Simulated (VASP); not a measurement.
# LiNbO3 (R-3c) in VASP: further runs

The runs below take LiNbO3 through single point, relaxation of cell and atoms, with PBE.

Program: VASP 6.6.1. These are calculated values, not measurements. Logs are shortened: lines on timing, memory, paths and dates and some standing lists are left out, and cuts for length are marked.

### Step 1. The cell of the first run

Symmetry: R-3c, No. 167, trigonal system. The conventional cell has a = 5.223 Å, b = 5.223 Å, c = 13.795 Å, α = 90.00°, β = 90.00°, γ = 120.00°. Li (site symmetry 32) has 3 O at 1.99 Å within 2.6 Å. Nb (site symmetry -3) has 6 O at 2.00 Å within 2.6 Å. O (site symmetry 2) has 1 Li at 1.99 Å and 2 Nb at 2.00 Å within 2.6 Å.

### Step 2. Single point, PBE

The input, INCAR:

```
SYSTEM = LiNbO3
  ALGO = Normal
  EDIFF = 1E-6
  ENCUT = 520
  GGA = PE
  ISIF = 2
  ISMEAR = 0
  LASPH = .True.
  LCHARG = .False.
  LREAL = .False.
  LWAVE = .False.
  NBANDS = 45
  NELM = 60
  PREC = Accurate
  SIGMA = 0.02
```

The input, KPOINTS:

```
k-points
0
Gamma
  6 6 6
  0 0 0
```

The input, POSCAR:

```
LiNbO3
1.0
    2.6115578418      1.5077836230      4.5982666595
   -2.6115578418      1.5077836230      4.5982666595
    0.0000000000     -3.0155672459      4.5982666595
Li Nb O
2 2 6
Direct
    0.2500000000      0.2500000000      0.2500000000
    0.7500000000      0.7500000000      0.7500000000
    0.0000000000      0.0000000000      0.0000000000
    0.5000000000      0.5000000000      0.5000000000
    0.1303756182      0.3696243818      0.7500000000
    0.7500000000      0.1303756182      0.3696243818
    0.3696243818      0.7500000000      0.1303756182
    0.8696243818      0.6303756182      0.2500000000
    0.2500000000      0.8696243818      0.6303756182
    0.6303756182      0.2500000000      0.8696243818
```

Potentials or basis: VASP PAW PBE potentials, release 64 (Li_sv, Nb_sv, O).

Launch:

```console
$ cat potpaw_PBE.64/Li_sv/POTCAR potpaw_PBE.64/Nb_sv/POTCAR potpaw_PBE.64/O/POTCAR > POTCAR
$ mpirun -np 1 vasp_std > vasp.out
```

OUTCAR:

```text
SYSTEM = LiNbO3
   EDIFF = 1E-6
   ENCUT = 520
   GGA = PE
   ISIF = 2
   ISMEAR = 0
   LASPH = .True.
   LREAL = .False.
   NELM = 60
   PREC = Accurate

 ion  position               nearest neighbor table
   1  0.250  0.250  0.250-   9 1.99  10 1.99   8 1.99
   2  0.750  0.750  0.750-   6 1.99   7 1.99   5 1.99
   3  0.000  0.000  0.000-   6 2.00   9 2.00   7 2.00  10 2.00   5 2.00   8 2.00
   4  0.500  0.500  0.500-   7 2.00  10 2.00   9 2.00   6 2.00   5 2.00   8 2.00
   5  0.130  0.370  0.750-   2 1.99   3 2.00   4 2.00
   6  0.750  0.130  0.370-   2 1.99   3 2.00   4 2.00
   7  0.370  0.750  0.130-   2 1.99   4 2.00   3 2.00
   8  0.870  0.630  0.250-   1 1.99   3 2.00   4 2.00
   9  0.250  0.870  0.630-   1 1.99   3 2.00   4 2.00
  10  0.630  0.250  0.870-   1 1.99   4 2.00   3 2.00

  LATTYP: Found a trigonal (rhomboedric) cell.
 ALAT       =     5.4988818942
 COS(alpha) =     0.5488920195

  Lattice vectors:

 A1 = (   2.6115578418,   1.5077836230,   4.5982666595)
 A2 = (  -2.6115578418,   1.5077836230,   4.5982666595)
 A3 = (   0.0000000000,  -3.0155672459,   4.5982666595)

Analysis of symmetry for initial positions (statically):
=====================================================================
 Subroutine PRICEL returns:
 Original cell was already a primitive cell.

 Routine SETGRP: Setting up the symmetry group for a
 trigonal (rhombohedral) supercell.

 Subroutine GETGRP returns: Found 12 space group operations
 (whereof  6 operations were pure point group operations)
 out of a pool of 12 trial point group operations.

The static configuration has the point symmetry S_6 .
 The point group associated with its full space group is D_3d.

Analysis of symmetry for dynamics (positions and initial velocities):
=====================================================================
 Subroutine PRICEL returns:
 Original cell was already a primitive cell.

 Routine SETGRP: Setting up the symmetry group for a
 trigonal (rhombohedral) supercell.

 Subroutine GETGRP returns: Found 12 space group operations
 (whereof  6 operations were pure point group operations)
 out of a pool of 12 trial point group operations.

The dynamic configuration has the point symmetry S_6 .
 The point group associated with its full space group is D_3d.

 Subroutine INISYM returns: Found 12 space group operations
 (whereof  6 operations are pure point group operations),
 and found     1 'primitive' translations

----------------------------------------------------------------------------------------

                                     Primitive cell

  volume of cell :     108.6386

  direct lattice vectors                    reciprocal lattice vectors
     2.611557842  1.507783623  4.598266660     0.191456606  0.110537523  0.072491084
    -2.611557842  1.507783623  4.598266660    -0.191456606  0.110537523  0.072491084
     0.000000000 -3.015567246  4.598266660     0.000000000 -0.221075046  0.072491084

  length of vectors
     5.498881894  5.498881894  5.498881894     0.232656685  0.232656685  0.232656685

  position of ions in fractional coordinates (direct lattice)
     0.250000000  0.250000000  0.250000000
     0.750000000  0.750000000  0.750000000
     0.000000000  0.000000000  0.000000000
     0.500000000  0.500000000  0.500000000
     0.130375618  0.369624382  0.750000000
     0.750000000  0.130375618  0.369624382
     0.369624382  0.750000000  0.130375618
     0.869624382  0.630375618  0.250000000
     0.250000000  0.869624382  0.630375618
     0.630375618  0.250000000  0.869624382

  ion indices of the primitive-cell ions
   primitive index   ion index
                 1           1
                 2           2
                 3           3
                 4           4
                 5           5
                 6           6
                 7           7
                 8           8
                 9           9
                10          10

----------------------------------------------------------------------------------------

 KPOINTS: k-points

Automatic generation of k-mesh.
 Grid dimensions read from file:
 generate k-points for:    6    6    6

 Generating k-lattice:

  Cartesian coordinates                     Fractional coordinates (reciprocal lattice)
     0.031909434  0.018422920  0.012081847     0.166666667 -0.000000000 -0.000000000
    -0.031909434  0.018422920  0.012081847    -0.000000000  0.166666667 -0.000000000
     0.000000000 -0.036845841  0.012081847     0.000000000  0.000000000  0.166666667

  Length of vectors
     0.038776114  0.038776114  0.038776114

  Shift w.r.t. Gamma in fractional coordinates (k-lattice)
     0.000000000  0.000000000  0.000000000

 Subroutine IBZKPT returns following result:
 ===========================================

 Found     32 irreducible k-points:

 Following reciprocal coordinates:
            Coordinates               Weight
  0.000000  0.000000  0.000000      1.000000
[... 56 lines left out ...]
   LEPSILON=     F    determine dielectric tensor
   LRPA    =     F    only Hartree local field effects (RPA)
 non-spin polarized calculation
 Gauss-broadening in eV      SIGMA  =   0.02
  energy-cutoff  :      520.00
  volume of cell :      108.64
 maximum number of plane-waves:      2952
 NGX is ok and might be reduce to    42

 number of electron      68.0000002 magnetization

 Free energy of the ion-electron system (eV)
  ---------------------------------------------------
  ext. energy  EPLUGINS =         0.00000000
  ---------------------------------------------------
  free energy    TOTEN  =       -79.74626129 eV

  energy without entropy =      -79.74626129  energy(sigma->0) =      -79.74626129

 E-fermi :   3.6423     XC(G=0): -10.6874

 val. band max:        3.5451694035   @ k =  -0.1667   0.1667   0.0000
 cond. band min:       6.0353027722   @ k =   0.5000   0.5000  -0.0000
 fundamental gap:      2.4901333687
 Fermi energy:         3.6422794772

 k-point     1 :       0.0000    0.0000    0.0000
  band No.  band energies     occupation
      1     -50.9939      2.00000
      2     -50.9799      2.00000
      3     -39.3912      2.00000
      4     -39.3896      2.00000
      5     -27.1981      2.00000
      6     -27.1981      2.00000
[... 37 lines left out ...]
     44      14.5494      0.00000
     45      14.6877      0.00000

 k-point     2 :       0.1667   -0.0000    0.0000
  band No.  band energies     occupation
      1     -50.9930      2.00000
      2     -50.9808      2.00000
      3     -39.3912      2.00000
      4     -39.3897      2.00000
      5     -27.1884      2.00000
      6     -27.1879      2.00000
[... 37 lines left out ...]
     44      13.9461      0.00000
     45      14.0130      0.00000

 k-point     3 :       0.3333   -0.0000   -0.0000
  band No.  band energies     occupation
      1     -50.9904      2.00000
      2     -50.9834      2.00000
      3     -39.3909      2.00000
      4     -39.3900      2.00000
      5     -27.1613      2.00000
      6     -27.1597      2.00000
[... 37 lines left out ...]
     44      13.1764      0.00000
     45      13.3614      0.00000

 k-point     4 :       0.5000   -0.0000   -0.0000
  band No.  band energies     occupation
      1     -50.9869      2.00000
      2     -50.9869      2.00000
      3     -39.3905      2.00000
      4     -39.3905      2.00000
      5     -27.1225      2.00000
      6     -27.1225      2.00000
[... 901 lines left out ...]
     44      13.0102      0.00000
     45      13.5612      0.00000

 k-point    23 :       0.5000    0.5000    0.1667
  band No.  band energies     occupation
      1     -50.9889      2.00000
      2     -50.9849      2.00000
      3     -39.3907      2.00000
      4     -39.3902      2.00000
      5     -27.1978      2.00000
      6     -27.1952      2.00000
[... 37 lines left out ...]
     44      13.2126      0.00000
     45      13.5076      0.00000

 k-point    24 :      -0.3333    0.5000    0.1667
  band No.  band energies     occupation
      1     -50.9880      2.00000
      2     -50.9857      2.00000
      3     -39.3906      2.00000
      4     -39.3903      2.00000
      5     -27.2081      2.00000
      6     -27.2042      2.00000
[... 37 lines left out ...]
     44      13.2954      0.00000
     45      13.5894      0.00000

 [... further k-points ...]

------------------------ aborting loop because EDIFF is reached ----------------------------------------

  FORCE on cell =-STRESS in cart. coord.  units (eV):
  Direction    XX          YY          ZZ          XY          YZ          ZX
  --------------------------------------------------------------------------------------
  -------------------------------------------------------------------------------------
  Total       -0.2253342     -0.2253342     -0.2676153     -0.0000000     -0.0000000      0.0000000
  in kB       -3.3231781     -3.3231781     -3.9467298     -0.0000000     -0.0000000      0.0000000
  external PRESSURE =      -3.5310287 kB  Pullay stress =       0.0000000 kB

 VOLUME and BASIS-vectors are now :
 -----------------------------------------------------------------------------
  energy-cutoff  :      520.00
  volume of cell :      108.64
      direct lattice vectors                 reciprocal lattice vectors
     2.611557842  1.507783623  4.598266660     0.191456606  0.110537523  0.072491084
    -2.611557842  1.507783623  4.598266660    -0.191456606  0.110537523  0.072491084
     0.000000000 -3.015567246  4.598266660     0.000000000 -0.221075046  0.072491084

 POSITION                                       TOTAL-FORCE (eV/Angst)
 -----------------------------------------------------------------------------------
      0.00000      0.00000      3.44870        -0.000000     -0.000000     -0.000000
      0.00000      0.00000     10.34610        -0.000000     -0.000000     -0.000000
      0.00000      0.00000      0.00000        -0.000000     -0.000000     -0.000000
      0.00000      0.00000      6.89740        -0.000000     -0.000000     -0.000000
     -0.62481     -1.50778      5.74783         0.018828     -0.000000      0.000000
      1.61818      0.21279      5.74783        -0.009414      0.016305     -0.000000
     -0.99337      1.29499      5.74783        -0.009414     -0.016305     -0.000000
      0.62481      1.50778      8.04697        -0.018828     -0.000000      0.000000
     -1.61818     -0.21279      8.04697         0.009414     -0.016305     -0.000000
      0.99337     -1.29499      8.04697         0.009414      0.016305     -0.000000
 -----------------------------------------------------------------------------------
    total drift:                                0.000000     -0.000000      0.000000

  FREE ENERGIE OF THE ION-ELECTRON SYSTEM (eV)
  ---------------------------------------------------
  free  energy   TOTEN  =       -79.7462612888 eV

  energy  without entropy=      -79.7462612888  energy(sigma->0) =      -79.74626129
```

Wall time 1.8 min (1 thread of Intel Xeon 6975P-C (Granite Rapids), shared host); peak memory 0.31 GiB.

What came out:

```yaml
Free_energy: -79.7463 eV
Largest_force: 0.019 eV/Å
Band_gap_on_the_k_mesh: 2.49 eV (least direct gap 2.61 eV)
```

Forces in eV/Å, atoms in the order of the input:
```
Li   0.000  0.000  0.000
Li   0.000  0.000  0.000
Nb   0.000  0.000  0.000
Nb   0.000  0.000  0.000
O    0.019  0.000  0.000
O   -0.009  0.016  0.000
O   -0.009 -0.016  0.000
O   -0.019  0.000  0.000
O    0.009 -0.016  0.000
O    0.009  0.016  0.000
```

Caveat: the cutoff is under 1.25 times the usual one of these potentials, so pressure, stress and relaxed cells hold a basis-set (Pulay) error. PBE gaps usually lie below the measured ones, often by a third to a half.

### Step 3. Single point, PBE

The input, INCAR:

```
ALGO = Normal ; EDIFF = 1E-6
ENCUT = 520 ; GGA = PE
ISIF = 2 ; ISMEAR = 0
LASPH = True ; LCHARG = True
LELF = True ; LREAL = False
LVHAR = True ; LWAVE = False
NBANDS = 45 ; NELM = 100
PREC = Accurate ; SIGMA = 0.05
```

The input, KPOINTS:

```
k-points
0
Gamma
  6 6 6
```

POSCAR is that of step 2.

Potentials or basis: VASP PAW PBE potentials, release 64 (Li_sv, Nb_sv, O).

Launch:

```console
$ cat potpaw_PBE.64/Li_sv/POTCAR potpaw_PBE.64/Nb_sv/POTCAR potpaw_PBE.64/O/POTCAR > POTCAR
$ mpirun -np 1 vasp_std > vasp.out
```

It took 1.9 min on 1 thread of Intel Xeon 6975P-C (Granite Rapids), shared host; peak memory 0.32 GiB.

The run converged. Its results:

| Item | Value |
| --- | --- |
| Free energy | -79.7463 eV |
| Largest force | 0.019 eV/Å |
| Band gap on the k mesh | 2.49 eV (least direct gap 2.61 eV) |

Forces on the atoms (eV/Å):
```
Li   0.000  0.000  0.000
Li   0.000  0.000  0.000
Nb   0.000  0.000  0.000
Nb   0.000  0.000  0.000
O    0.019  0.000  0.000
O   -0.009  0.016  0.000
O   -0.009 -0.016  0.000
O   -0.019  0.000  0.000
O    0.009 -0.016  0.000
O    0.009  0.016  0.000
```

Levels at points of the mesh, in eV from the valence-band top:
```csv
k point,band 31,band 32,band 33,band 34,band 35,band 36,band 37,band 38
"(0.00, 0.00, 0.00)",-0.25,-0.20,-0.20,-0.08,2.54,2.54,2.71,4.61
"(0.50, 0.00, 0.00)",-0.28,-0.28,-0.23,-0.23,4.08,4.08,4.12,4.12
"(0.50, 0.50, 0.00)",-0.98,-0.42,-0.31,-0.26,2.49,3.57,3.92,4.30
"(0.50, 0.50, 0.50)",-0.30,-0.30,-0.30,-0.30,4.13,4.13,4.39,4.39
```

Caveat: the cutoff is under 1.25 times the usual one of these potentials, so pressure, stress and relaxed cells hold a basis-set (Pulay) error.

### Step 4. Relaxation of cell and atoms, PBE

This run uses another cell than the first one, of 11.19 Å³/atom.

The input, INCAR:

```
ALGO = Normal ; EDIFF = 1E-6
EDIFFG = -0.005 ; ENCUT = 600
GGA = PE ; IBRION = 2
ISIF = 3 ; ISMEAR = 0
LASPH = True ; LCHARG = False
LREAL = False ; LWAVE = False
NELM = 80 ; NSW = 100
PREC = Accurate ; SIGMA = 0.02
```

KPOINTS is that of step 3.

The input, POSCAR:

```
LiNbO3
1.0
    2.6448997443      1.5270335794      4.6161700000
   -2.6448997443      1.5270335794      4.6161700000
    0.0000000000     -3.0540671587      4.6161700000
Li Nb O
2 2 6
Direct
    0.2500000000      0.2500000000      0.2500000000
    0.7500000000      0.7500000000      0.7500000000
    0.0000000000      0.0000000000      0.0000000000
    0.5000000000      0.5000000000      0.5000000000
    0.1435500000      0.3564500000      0.7500000000
    0.7500000000      0.1435500000      0.3564500000
    0.3564500000      0.7500000000      0.1435500000
    0.8564500000      0.6435500000      0.2500000000
    0.2500000000      0.8564500000      0.6435500000
    0.6435500000      0.2500000000      0.8564500000
```

Launch:

```console
$ cat potpaw_PBE.64/Li_sv/POTCAR potpaw_PBE.64/Nb_sv/POTCAR potpaw_PBE.64/O/POTCAR > POTCAR
$ mpirun -np 1 vasp_std > vasp.out
```

Run time: 14 min. Hardware: 1 thread of Intel Xeon 6975P-C (Granite Rapids), shared host; peak memory 0.45 GiB.

Results (log left out):

- Free energy: -79.7714 eV
- Relaxed volume: 10.83 Å³/atom
- Relaxed cell: a = 5.491 Å, b = 5.491 Å, c = 5.491 Å, α = 56.75°, β = 56.75°, γ = 56.75°
- Space group after relaxing (to 0.1 Å): R-3c (No. 167)
- Energy gained by relaxing: 7.8 meV/atom
- Ionic steps: 16
- Pressure after relaxing: 0.0 GPa
- Band gap on the k mesh: 2.50 eV (least direct gap 2.62 eV)

Step by step:
```tsv
step	energy change (eV)	largest force (eV/Å)	pressure (GPa)	volume (Å³)
1	0.0000	0.2314	-2.09	111.86
2	-0.0236	0.3223	1.45	109.52
3	-0.0236	0.3236	1.51	109.48
4	-0.0446	0.2586	1.24	109.15
5	-0.0761	0.0294	0.45	108.16
6	-0.0763	0.0047	0.37	108.06
7	-0.0774	0.0090	-0.22	108.42
8	-0.0774	0.0113	-0.32	108.48
9	-0.0779	0.0082	-0.02	108.36
10	-0.0779	0.0073	-0.03	108.37
11	-0.0779	0.0068	-0.03	108.37
12	-0.0779	0.0065	-0.02	108.34
13	-0.0779	0.0042	0.08	108.26
14	-0.0779	0.0049	0.05	108.29
15	-0.0779	0.0030	0.03	108.29
16	-0.0779	0.0010	-0.01	108.29
```

Final structure:
```cif
data_structure
_symmetry_space_group_name_H-M 'P 1'
_symmetry_Int_Tables_number 1
_cell_length_a 5.4913
_cell_length_b 5.4913
_cell_length_c 5.4913
_cell_angle_alpha 56.747
_cell_angle_beta 56.747
_cell_angle_gamma 56.747
_cell_volume 108.29
loop_
_atom_site_label
_atom_site_type_symbol
_atom_site_fract_x
_atom_site_fract_y
_atom_site_fract_z
_atom_site_occupancy
Li1 Li 0.25000 0.25000 0.25000 1
Li2 Li 0.75000 0.75000 0.75000 1
Nb1 Nb 0.00000 0.00000 0.00000 1
Nb2 Nb 0.50000 0.50000 0.50000 1
O1 O 0.13026 0.36974 0.75000 1
O2 O 0.75000 0.13026 0.36974 1
O3 O 0.36974 0.75000 0.13026 1
O4 O 0.86974 0.63026 0.25000 1
O5 O 0.25000 0.86974 0.63026 1
O6 O 0.63026 0.25000 0.86974 1
```

Levels at points of the mesh, in eV from the valence-band top:
```csv
k point,band 31,band 32,band 33,band 34,band 35,band 36,band 37,band 38
"(0.00, 0.00, 0.00)",-0.25,-0.21,-0.21,-0.07,2.55,2.55,2.72,4.63
"(0.50, 0.00, 0.00)",-0.28,-0.28,-0.23,-0.23,4.09,4.09,4.14,4.14
"(0.50, 0.50, 0.00)",-0.98,-0.42,-0.31,-0.26,2.50,3.59,3.93,4.32
"(0.50, 0.50, 0.50)",-0.30,-0.30,-0.30,-0.30,4.15,4.15,4.41,4.41
```

Caveat: the cutoff is under 1.25 times the usual one of these potentials, so pressure, stress and relaxed cells hold a basis-set (Pulay) error. PBE gaps usually lie below the measured ones, often by a third to a half.

### Step 5. Summary

| task | cell | cutoff (eV) | smearing | gap on the mesh (eV) | largest force (eV/Å) |
| --- | --- | --- | --- | --- | --- |
| single point | a = 5.499 Å, angles 56.7°, 10 atoms, atomic positions A | 520 | gaussian 0.02 eV | 2.49 | 0.02 |
| single point | a = 5.499 Å, angles 56.7°, 10 atoms, atomic positions A | 520 | gaussian 0.05 eV | 2.49 | 0.02 |
| relaxation of cell and atoms | relaxed from a = 5.535 Å, angles 57.1°, 10 atoms, atomic positions B | 600 | gaussian 0.02 eV | 2.50 | - |

Alike in all rows: level PBE; potentials or basis VASP PAW PBE potentials, release 64 (Li_sv, Nb_sv, O); no spin polarisation; k mesh 6 × 6 × 6.

Caveats: the cutoff is under 1.25 times the usual one of these potentials, so pressure, stress and relaxed cells hold a basis-set (Pulay) error.

Total energies depend on the potentials used, so only differences within one code and one set of settings carry meaning.
